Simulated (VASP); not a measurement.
**NiGe15: single point with PBEsol+U**

The system is NiGe15.

```xyz
16
Lattice="0.0000 5.6575 5.6575 5.6575 0.0000 5.6575 5.6575 5.6575 0.0000" Properties=species:S:1:pos:R:3 pbc="T T T"
Ni    0.0000    5.6575    5.6575
Ge    2.8288    2.8288    0.0512
Ge    2.8288    0.0512    2.8288
Ge    5.6063    2.8288    2.8288
Ge    0.0512    2.8288    2.8288
Ge    2.8288    5.6063    2.8288
Ge    2.8288    2.8288    5.6063
Ge    5.6575    5.6575    5.6575
Ge    1.3089    1.3089    1.3089
Ge    4.3487    4.3487    1.3089
Ge    4.3487    1.3089    4.3487
Ge    7.0933    4.2218    4.2218
Ge    1.3089    4.3487    4.3487
Ge    4.2218    7.0933    4.2218
Ge    4.2218    4.2218    7.0933
Ge    7.0933    7.0933    7.0933
```

```
Program                : VASP 6.6.1
Task                   : single point
Functional             : PBEsol
Potentials or basis    : VASP PAW PBE potentials, release 64 (Ni, Ge_d)
Cutoff                 : 520 eV
k mesh                 : 3 × 3 × 3
Occupations            : gaussian, width 0.05 eV
Spin                   : collinear spin, zero start
Starting moments       : [0.0, 0.0, 0.0, 0.0, 0.0, 0.0, 0.0, 0.0, 0.0, 0.0, 0.0, 0.0, 0.0, 0.0, 0.0, 0.0] μB
Hubbard terms          : Ni d U = 5.0 eV
Dipole correction      : no
Further INCAR settings : LREAL = Auto; ALGO = Normal; EDIFF = 1e-06; NBANDS = 128
```

```yaml
Pressure: -1.7 GPa
Largest_force: 0.226 eV/Å
Band_gap_on_the_k_mesh: zero (filled and empty bands overlap)
Net_moment: 0.00 μB per cell
Valence_electrons_inside_the_program's_atomic_spheres: Ni 9.66; Ge 12.37, 12.36, 12.35, 12.38 (each value once)
```

Forces on the atoms (eV/Å):
```
Ni   0.000  0.000  0.000
Ge   0.000  0.000  0.014
Ge   0.000  0.014  0.000
Ge  -0.014  0.000  0.000
Ge   0.014  0.000  0.000
Ge   0.000 -0.014  0.000
Ge   0.000  0.000 -0.014
Ge   0.000  0.000  0.000
Ge  -0.131 -0.131 -0.131
Ge   0.131  0.131 -0.131
Ge   0.131 -0.131  0.131
Ge   0.000  0.000  0.000
Ge  -0.131  0.131  0.131
Ge   0.000  0.000  0.000
Ge   0.000  0.000  0.000
Ge   0.000  0.000  0.000
```

Levels at points of the mesh, in eV from the Fermi level:
Spin up:
```tsv
k point	band 106	band 107	band 108	band 109	band 110	band 111	band 112	band 113
(0.00, 0.00, 0.00)	-0.32	0.17	0.17	0.17	0.83	1.02	1.02	1.02
```
Spin down:
```
           k point  band 105  band 106  band 107  band 108  band 109  band 110  band 111  band 112  band 113  band 114
(0.00, 0.00, 0.00)     -0.32     -0.32      0.17      0.17      0.17      0.83      1.02      1.02      1.02      1.38
```

Eigenvalues of the final occupation matrices:
| site | spin | trace | eigenvalues |
| --- | --- | --- | --- |
| site 1 d | 1 | 4.38 | 0.85 0.85 0.85 0.91 0.91 |
| site 1 d | 2 | 4.38 | 0.85 0.85 0.85 0.91 0.91 |

Run time: 29 min on 1 thread of Intel Xeon 8481C (shared host), peak memory 0.77 GiB.

Caveat: no moment was typed at the start, so none could form; the PAW data sets were made with another functional, which shifts forces and pressure a little; the U is typed as a test and isn't derived for this compound.
